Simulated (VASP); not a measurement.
# Ta3N5 (P-1) in VASP: single point with PBEsol

Aim: the single point of Ta3N5 with PBEsol.

All numbers are computed with VASP 6.6.1; they aren't measurements. Logs are shortened: lines on timing, memory, paths and dates and some standing lists are left out, and cuts for length are marked.

## 1. The cell of the first run

The typed cell holds 32 atoms: a = 5.462 Å, b = 10.924 Å, c = 10.235 Å, α = 90.00°, β = 90.00°, γ = 138.42°.

## 2. Single point, PBEsol

File INCAR:

```
SYSTEM = Ta3N5
  PREC = Accurate
  ENCUT = 600
  EDIFF = 1E-6
  ISMEAR = -1
  SIGMA = 0.01
  LREAL = Auto
  LASPH = .TRUE.
  NELM = 120
  ALGO = Normal
  ISIF = 2
  LWAVE = .FALSE.
  LCHARG = .TRUE.
  GGA = PS
  LELF = .TRUE.
  LVHAR = .TRUE.
  NBANDS = 138
  GGA_COMPAT = .FALSE.
```

File KPOINTS:

```
regular mesh
0
G
  1 1 1
  0 0 0
```

File POSCAR:

```
Ta3N5
1.0
    1.9387053200     -5.1062032500      0.0000000000
    3.8774106500     10.2124065000      0.0000000000
    0.0000000000      0.0000000000     10.2351147900
Ta N
12 20
Direct
    0.1914423833      0.3969174583      0.2499471401
    0.8680581217      0.0674499767      0.4392958224
    0.1319418783      0.4325500233      0.5607041776
    0.1305498079      0.4319203840      0.9394870129
    0.8085576167      0.1030825417      0.7500528599
    0.8694501921      0.0680796160      0.0605129871
    0.1914423833      0.8969174583      0.2499471401
    0.8680581217      0.5674499767      0.4392958224
    0.1319418783      0.9325500233      0.5607041776
    0.1305498079      0.9319203840      0.9394870129
    0.8085576167      0.6030825417      0.7500528599
    0.8694501921      0.5680796160      0.0605129871
    0.0428748672      0.4739628980      0.3802227014
    0.6933517639      0.1542165603      0.5726990739
    0.3066482361      0.3457834397      0.4273009261
    0.6918391838      0.1535142461      0.9271753301
    0.2357349671      0.3842189512      0.7499955228
    0.3081608162      0.3464857539      0.0728246699
    0.0437265839      0.4746997354      0.1202571211
    0.9562734161      0.0253002646      0.8797428789
    0.7642650329      0.1157810488      0.2500044772
    0.9571251328      0.0260371020      0.6197772986
    0.0428748672      0.9739628980      0.3802227014
    0.6933517639      0.6542165603      0.5726990739
    0.3066482361      0.8457834397      0.4273009261
    0.6918391838      0.6535142461      0.9271753301
    0.2357349671      0.8842189512      0.7499955228
    0.3081608162      0.8464857539      0.0728246699
    0.0437265839      0.9746997354      0.1202571211
    0.9562734161      0.5253002646      0.8797428789
    0.7642650329      0.6157810488      0.2500044772
    0.9571251328      0.5260371020      0.6197772986
```

Potentials or basis: VASP PAW PBE potentials, release 64 (Ta_pv, N).

Run with:

```sh
cat potpaw_PBE.64/Ta_pv/POTCAR potpaw_PBE.64/N/POTCAR > POTCAR
mpirun -np 1 vasp_gam > vasp.out
```

OUTCAR:

```text
SYSTEM = Ta3N5
   PREC = Accurate
   ENCUT = 600
   EDIFF = 1E-6
   ISMEAR = -1
   LREAL = Auto
   LASPH = .TRUE.
   NELM = 120
   ISIF = 2
   GGA = PS

 ion  position               nearest neighbor table
   1  0.191  0.397  0.250-  21 2.04  19 2.04  13 2.04  31 2.08  18 2.13  15 2.13   6 3.21   2 3.21
                             4 3.25   3 3.25   8 3.25  12 3.26
   2  0.868  0.067  0.439-  23 1.94  15 2.03  25 2.04  22 2.05  21 2.19  14 2.24   9 3.00   1 3.21
                             5 3.25   7 3.25   3 3.31   9 3.32
   3  0.132  0.433  0.561-  32 1.94  14 2.03  24 2.04  13 2.05  17 2.19  15 2.24   8 3.00   5 3.21
                             1 3.25  11 3.25   2 3.31   8 3.32
   4  0.131  0.432  0.939-  30 1.94  16 2.03  26 2.04  19 2.05  17 2.19  18 2.24  12 2.99   5 3.21
                             1 3.25  11 3.26   6 3.30  12 3.32
   5  0.809  0.103  0.750-  17 2.04  20 2.04  22 2.04  27 2.08  16 2.13  14 2.13   4 3.21   3 3.21
                             6 3.25   2 3.25   9 3.25  10 3.26
   6  0.869  0.068  0.061-  29 1.94  18 2.03  28 2.04  20 2.05  21 2.19  16 2.24  10 2.99   1 3.21
                             5 3.25   7 3.26   4 3.30  10 3.32
   7  0.191  0.897  0.250-  31 2.04  29 2.04  23 2.04  21 2.08  28 2.13  25 2.13  12 3.21   8 3.21
                            10 3.25   9 3.25   2 3.25   6 3.26
   8  0.868  0.567  0.439-  13 1.94  25 2.03  15 2.04  32 2.05  31 2.19  24 2.24   3 3.00   7 3.21
                            11 3.25   1 3.25   9 3.31   3 3.32
   9  0.132  0.933  0.561-  22 1.94  24 2.03  14 2.04  23 2.05  27 2.19  25 2.24   2 3.00  11 3.21
                             7 3.25   5 3.25   8 3.31   2 3.32
  10  0.131  0.932  0.939-  20 1.94  26 2.03  16 2.04  29 2.05  27 2.19  28 2.24   6 2.99  11 3.21
                             7 3.25   5 3.26  12 3.30   6 3.32
  11  0.809  0.603  0.750-  27 2.04  30 2.04  32 2.04  17 2.08  26 2.13  24 2.13  10 3.21   9 3.21
                            12 3.25   8 3.25   3 3.25   4 3.26
  12  0.869  0.568  0.061-  19 1.94  28 2.03  18 2.04  30 2.05  31 2.19  26 2.24   4 2.99   7 3.21
                            11 3.25   1 3.26  10 3.30   4 3.32
  13  0.043  0.474  0.380-   8 1.94   1 2.04   3 2.05
  14  0.693  0.154  0.573-   3 2.03   9 2.04   5 2.13   2 2.24
  15  0.307  0.346  0.427-   2 2.03   8 2.04   1 2.13   3 2.24
  16  0.692  0.154  0.927-   4 2.03  10 2.04   5 2.13   6 2.24
  17  0.236  0.384  0.750-   5 2.04  11 2.08   3 2.19   4 2.19
  18  0.308  0.346  0.073-   6 2.03  12 2.04   1 2.13   4 2.24
  19  0.044  0.475  0.120-  12 1.94   1 2.04   4 2.05
  20  0.956  0.025  0.880-  10 1.94   5 2.04   6 2.05
  21  0.764  0.116  0.250-   1 2.04   7 2.08   2 2.19   6 2.19
  22  0.957  0.026  0.620-   9 1.94   5 2.04   2 2.05
  23  0.043  0.974  0.380-   2 1.94   7 2.04   9 2.05
  24  0.693  0.654  0.573-   9 2.03   3 2.04  11 2.13   8 2.24
  25  0.307  0.846  0.427-   8 2.03   2 2.04   7 2.13   9 2.24
  26  0.692  0.654  0.927-  10 2.03   4 2.04  11 2.13  12 2.24
  27  0.236  0.884  0.750-  11 2.04   5 2.08   9 2.19  10 2.19
  28  0.308  0.846  0.073-  12 2.03   6 2.04   7 2.13  10 2.24
  29  0.044  0.975  0.120-   6 1.94   7 2.04  10 2.05
  30  0.956  0.525  0.880-   4 1.94  11 2.04  12 2.05
  31  0.764  0.616  0.250-   7 2.04   1 2.08   8 2.19  12 2.19
  32  0.957  0.526  0.620-   3 1.94  11 2.04   8 2.05

  LATTYP: Found a simple monoclinic cell.
 ALAT       =     5.4618577378
 B/A-ratio  =     1.8739255545
 C/A-ratio  =     1.4170164758
 COS(beta)  =    -0.3500539079

  Lattice vectors:

 A1 = (   1.9387053200,  -5.1062032500,   0.0000000000)
 A2 = (   0.0000000000,   0.0000000000, -10.2351147900)
 A3 = (   5.8161159700,   5.1062032500,   0.0000000000)

Analysis of symmetry for initial positions (statically):
=====================================================================
 Subroutine PRICEL returns following result:

  LATTYP: Found a base centered orthorhombic cell.
 ALAT       =     3.8774106450
 B/A-ratio  =     2.6338212366
 C/A-ratio  =     2.6396777971

  Lattice vectors:

 A1 = (   1.9387053200,  -5.1062032500,   0.0000000000)
 A2 = (   1.9387053250,   5.1062032500,   0.0000000000)
 A3 = (   0.0000000000,   0.0000000000,  10.2351147900)

   2 primitive cells build up your supercell.

 Routine SETGRP: Setting up the symmetry group for a
 simple monoclinic supercell.

 Subroutine GETGRP returns: Found  2 space group operations
 (whereof  2 operations were pure point group operations)
 out of a pool of  4 trial point group operations.

The static configuration has the point symmetry S_2 .

Analysis of symmetry for dynamics (positions and initial velocities):
=====================================================================
 Subroutine PRICEL returns following result:

  LATTYP: Found a base centered orthorhombic cell.
 ALAT       =     3.8774106450
 B/A-ratio  =     2.6338212366
 C/A-ratio  =     2.6396777971

  Lattice vectors:

 A1 = (   1.9387053200,  -5.1062032500,   0.0000000000)
 A2 = (   1.9387053250,   5.1062032500,   0.0000000000)
 A3 = (   0.0000000000,   0.0000000000,  10.2351147900)

   2 primitive cells build up your supercell.

 Routine SETGRP: Setting up the symmetry group for a
 simple monoclinic supercell.

 Subroutine GETGRP returns: Found  2 space group operations
 (whereof  2 operations were pure point group operations)
 out of a pool of  4 trial point group operations.

The dynamic configuration has the point symmetry S_2 .

 Subroutine INISYM returns: Found  2 space group operations
 (whereof  2 operations are pure point group operations),
 and found     2 'primitive' translations

----------------------------------------------------------------------------------------

                                     Primitive cell

  volume of cell :     202.6435

  direct lattice vectors                    reciprocal lattice vectors
     1.938705320 -5.106203250  0.000000000     0.257904074 -0.097920113  0.000000000
     1.938705325  5.106203250  0.000000000     0.257904074  0.097920113  0.000000000
     0.000000000  0.000000000 10.235114790     0.000000000  0.000000000  0.097702861

  length of vectors
     5.461857738  5.461857740 10.235114790     0.275867468  0.275867468  0.097702861

  position of ions in fractional coordinates (direct lattice)
     0.191442383  0.793834917  0.249947140
     0.868058122  0.134899953  0.439295822
     0.131941878  0.865100047  0.560704178
     0.130549808  0.863840768  0.939487013
     0.808557617  0.206165083  0.750052860
     0.869450192  0.136159232  0.060512987
[... 8 lines left out ...]
     0.764265033  0.231562098  0.250004477
     0.957125133  0.052074204  0.619777299

  ion indices of the primitive-cell ions
   primitive index   ion index
                 1           1
                 2           8
                 3           3
                 4           4
                 5          11
                 6          12
[... 8 lines left out ...]
                15          31
                16          32

----------------------------------------------------------------------------------------

 KPOINTS: regular mesh

Automatic generation of k-mesh.
 Grid dimensions read from file:
 generate k-points for:    1    1    1

 Generating k-lattice:

  Cartesian coordinates                     Fractional coordinates (reciprocal lattice)
     0.257904074 -0.097920113  0.000000000     1.000000000  0.000000000  0.000000000
     0.128952037  0.048960057  0.000000000     0.000000000  1.000000000  0.000000000
     0.000000000  0.000000000  0.097702861     0.000000000  0.000000000  1.000000000

  Length of vectors
     0.275867468  0.137933734  0.097702861

  Shift w.r.t. Gamma in fractional coordinates (k-lattice)
     0.000000000  0.000000000  0.000000000

 Subroutine IBZKPT returns following result:
 ===========================================

 Found      1 irreducible k-points:

 Following reciprocal coordinates:
            Coordinates               Weight
  0.000000  0.000000  0.000000      1.000000
   k-points           NKPTS =      1   k-points in BZ     NKDIM =      1   number of bands    NBANDS=    138
   number of dos      NEDOS =    301   number of ions     NIONS =     32
   total plane-waves  NPLWV = 362880
   dimension x,y,z NGX =    48 NGY =   90 NGZ =   84
   dimension x,y,z NGXF=    96 NGYF=  180 NGZF=  168
   ions per type =              12  20
   NGX,Y,Z   is equivalent  to a cutoff of  14.61, 13.70, 13.64 a.u.
   NGXF,Y,Z  is equivalent  to a cutoff of  29.22, 27.39, 27.29 a.u.
 SYSTEM =  Ta3N5
   PREC   = accura    normal or accurate (medium, high low for compatibility)
   ISTART =      0    job   : 0-new  1-cont  2-samecut
   ICHARG =      2    charge: 1-file 2-atom 10-const
   ISPIN  =      1    spin polarized calculation?
   LNONCOLLINEAR =      F non collinear calculations
   LSORBIT =      F    spin-orbit coupling
   LASPH  =      T    aspherical Exc in radial PAW
   ENCUT  =  600.0 eV  44.10 Ry    6.64 a.u.  10.91 21.82 20.44*2*pi/ulx,y,z
   NELM   =    120;   NELMIN=  2; NELMDL= -5     # of ELM steps
   EDIFF  = 0.1E-05   stopping-criterion for ELM
   LREAL  =      T    real-space projection
   EDIFFG = 0.1E-04   stopping-criterion for IOM
   NSW    =      0    number of steps for IOM
   IBRION =     -1    ionic relax: 0-MD 1-quasi-New 2-CG
   NFREE  =      0    steps in history (QN), initial steepest desc. (CG)
   ISIF   =      2    stress and relaxation
   ISYM   =      2    0-nonsym 1-usesym 2-fastsym
   POTIM  = 0.5000    time-step for ionic-motion
   TEBEG  =    0.0;   TEEND  =   0.0 temperature during run
   PSTRESS=    0.0 pullay stress
   NELECT =     232.0000    total number of electrons
   NUPDOWN=      -1.0000    fix difference up-down
   EMIN   =  10.00;   EMAX   =-10.00  energy-range for DOS
   EFERMI =   0.00;   METHOD = LEGACY
   ISMEAR =    -1;   SIGMA  =   0.01  broadening in eV -4-tet -1-fermi 0-gaus
   EFERMI_NEDOS =   21; number of points for ismear=-14 and -15
   IALGO  =     38    algorithm
   IMIX   =      4    mixing-type and parameters
     AMIX     =   0.40;   BMIX     =  1.00
     AMIX_MAG =   1.60;   BMIX_MAG =  1.00
  volume/ion in A,a.u.               =      12.67        85.47
  Fermi-wavevector in a.u.,A,eV,Ry     =   1.359304  2.568712 25.139588  1.847708
  Thomas-Fermi vector in A             =   2.486063
   LORBIT       =      0    0 simple, 1 ext, 2 COOP (PROOUT), +10 PAW based schemes
   GGA     = PS    functional components
   LHFCALC =     F    Hartree Fock is set to
   AEXX    =    0.0000 exact exchange contribution
   IVDW    =     0    specifies the selected vdW correction
   LEPSILON=     F    determine dielectric tensor
   LRPA    =     F    only Hartree local field effects (RPA)
 non-spin polarized calculation
  energy-cutoff  :      600.00
  volume of cell :      405.29
 maximum number of plane-waves:      6774
 NGX is ok and might be reduce to    42

 number of electron     232.0000004 magnetization

 Free energy of the ion-electron system (eV)
  ---------------------------------------------------
  ext. energy  EPLUGINS =         0.00000000
  ---------------------------------------------------
  free energy    TOTEN  =      -358.35424987 eV

  energy without entropy =     -358.35424987  energy(sigma->0) =     -358.35424987

 E-fermi :   4.2161     XC(G=0): -11.4605

 val. band max:        3.8858133921   @ k =   0.0000   0.0000   0.0000
 cond. band min:       5.1961393724   @ k =   0.0000   0.0000   0.0000
 fundamental gap:      1.3103259803
 Fermi energy:         4.2161339793

 k-point     1 :       0.0000    0.0000    0.0000
  band No.  band energies     occupation
      1     -31.0595      2.00000
      2     -31.0286      2.00000
      3     -31.0281      2.00000
      4     -31.0268      2.00000
      5     -31.0149      2.00000
      6     -31.0098      2.00000
[... 120 lines left out ...]
    127       6.8050      0.00000
    128       6.8253      0.00000
 [bands above 128 left out]

------------------------ aborting loop because EDIFF is reached ----------------------------------------

  FORCE on cell =-STRESS in cart. coord.  units (eV):
  Direction    XX          YY          ZZ          XY          YZ          ZX
  --------------------------------------------------------------------------------------
  -------------------------------------------------------------------------------------
  Total        4.3583309      4.4456726      0.9320902     -0.3966512     -0.2612910      0.0091309
  in kB       17.2293214     17.5746000      3.6847322     -1.5680384     -1.0329336      0.0360961
  external PRESSURE =      12.8295512 kB  Pullay stress =       0.0000000 kB

 VOLUME and BASIS-vectors are now :
 -----------------------------------------------------------------------------
  energy-cutoff  :      600.00
  volume of cell :      405.29
      direct lattice vectors                 reciprocal lattice vectors
     1.938705320 -5.106203250  0.000000000     0.257904074 -0.097920113  0.000000000
     3.877410650 10.212406500  0.000000000     0.128952037  0.048960057  0.000000000
     0.000000000  0.000000000 10.235114790     0.000000000  0.000000000  0.097702861

 POSITION                                       TOTAL-FORCE (eV/Angst)
 -----------------------------------------------------------------------------------
      1.91016      3.07594      2.55824         0.269467     -1.021303      0.063635
      1.94444     -3.74365      4.49624        -0.830805      0.530557      0.426272
      1.93297      3.74365      5.73887         0.830805     -0.530557     -0.426272
      1.92783      3.74433      9.61576         0.816771     -0.562415      0.412011
      1.96725     -3.07594      7.67688        -0.269467      1.021303     -0.063635
      1.94958     -3.74433      0.61936        -0.816771      0.562415     -0.412011
[... 24 lines left out ...]
      3.86932      2.38611      2.55882        -0.013475      0.923607     -0.021648
      3.89525      0.48483      6.34349        -0.420827     -0.166585     -0.560302
 -----------------------------------------------------------------------------------
    total drift:                                0.000000     -0.000000     -0.000000

  FREE ENERGIE OF THE ION-ELECTRON SYSTEM (eV)
  ---------------------------------------------------
  free  energy   TOTEN  =      -358.3542498665 eV

  energy  without entropy=     -358.3542498665  energy(sigma->0) =     -358.35424987
```

Run time: 4.5 min. Hardware: 1 thread of Intel Xeon (Emerald Rapids), shared host; peak memory 0.7 GiB.

What came out:

```
Free energy            : -358.3542 eV
Pressure               : 1.3 GPa
Largest force          : 1.074 eV/Å
Band gap on the k mesh : 1.31 eV
```

Forces in eV/Å, atoms in the order of the input:
```
Ta   0.269 -1.021  0.064
Ta  -0.831  0.531  0.426
Ta   0.831 -0.531 -0.426
Ta   0.817 -0.562  0.412
Ta  -0.269  1.021 -0.064
Ta  -0.817  0.562 -0.412
Ta   0.269 -1.021  0.064
Ta  -0.831  0.531  0.426
Ta   0.831 -0.531 -0.426
Ta   0.817 -0.562  0.412
Ta  -0.269  1.021 -0.064
Ta  -0.817  0.562 -0.412
N    0.421  0.167  0.560
N   -0.029  0.753  0.431
N    0.029 -0.753 -0.431
N    0.078  0.753 -0.402
N    0.013 -0.924  0.022
N   -0.078 -0.753  0.402
N    0.406  0.152 -0.652
N   -0.406 -0.152  0.652
N   -0.013  0.924 -0.022
N   -0.421 -0.167 -0.560
N    0.421  0.167  0.560
N   -0.029  0.753  0.431
N    0.029 -0.753 -0.431
N    0.078  0.753 -0.402
N    0.013 -0.924  0.022
N   -0.078 -0.753  0.402
N    0.406  0.152 -0.652
N   -0.406 -0.152  0.652
N   -0.013  0.924 -0.022
N   -0.421 -0.167 -0.560
```

Caveat: the k points lie up to 1.23 Å⁻¹ apart, too coarse for converged energies, forces and pressures; the PAW data sets were made with another functional, which shifts forces and pressure a little; spin-orbit coupling is left out, which moves the levels of the heavy elements. A k mesh can miss the band edges.
